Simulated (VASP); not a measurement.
Set up this calculation in VASP 6.6.1, as the native input.

| Quantity | Value |
| --- | --- |
| Task | single point |
| Functional | revPBE |
| Dispersion | D3(BJ) |
| Potentials or basis | VASP PAW PBE potentials, release 64 (Fe) |
| Cutoff | 520 eV |
| k mesh | 13 × 13 × 13 |
| Occupations | fermi-dirac, width 0.05 eV |
| Spin | collinear spin, ferromagnetic start |
| Starting moments | [3.0] μB |
| Dipole correction | no |
| Further INCAR settings | ALGO = Normal; EDIFF = 1e-07; NBANDS = 14 |

The structure of Fe lies in POSCAR:

```
Fe
1.0
    0.0000000000      1.9801731255      1.9801902106
    1.4001876413      0.0000000000      1.9801902106
    1.4001876413      1.9801731255      0.0000000000
Fe
1
Direct
    0.0000000000      0.0000000000      0.0000000000
```

These files were run (other wordings do the same):

INCAR

```
SYSTEM = Fe
  ALGO = Normal
  EDIFF = 1E-7
  ENCUT = 520
  GGA = RE
  ISIF = 2
  ISMEAR = -1
  ISPIN = 2
  IVDW = 12
  LASPH = .True.
  LCHARG = .False.
  LMAXMIX = 4
  LORBIT = 11
  LREAL = .False.
  LWAVE = .False.
  MAGMOM = 3
  NBANDS = 14
  NELM = 150
  PREC = Accurate
  SIGMA = 0.05
```

KPOINTS

```
k-points
0
Gamma
  13 13 13
  0 0 0
```

Potentials or basis: VASP PAW PBE potentials, release 64 (Fe).

The run is started by

```console
$ cat potpaw_PBE.64/Fe/POTCAR > POTCAR
$ mpirun -np 1 vasp_std > vasp.out
```

Results of the run:

The pressure is -0.3 GPa and the net moment is 2.11 μB per cell. The site moments are Fe +2.10 μB and the valence electrons inside the program's atomic spheres are Fe 7.34. The dispersion energy per atom is -0.707 eV.

Caveat: the PAW data sets were made with another functional, which shifts forces and pressure a little.

It took 10 s on 1 thread of Intel(R) Xeon(R) 6975P-C (Granite Rapids) (shared host), peak memory 0.15 GiB.
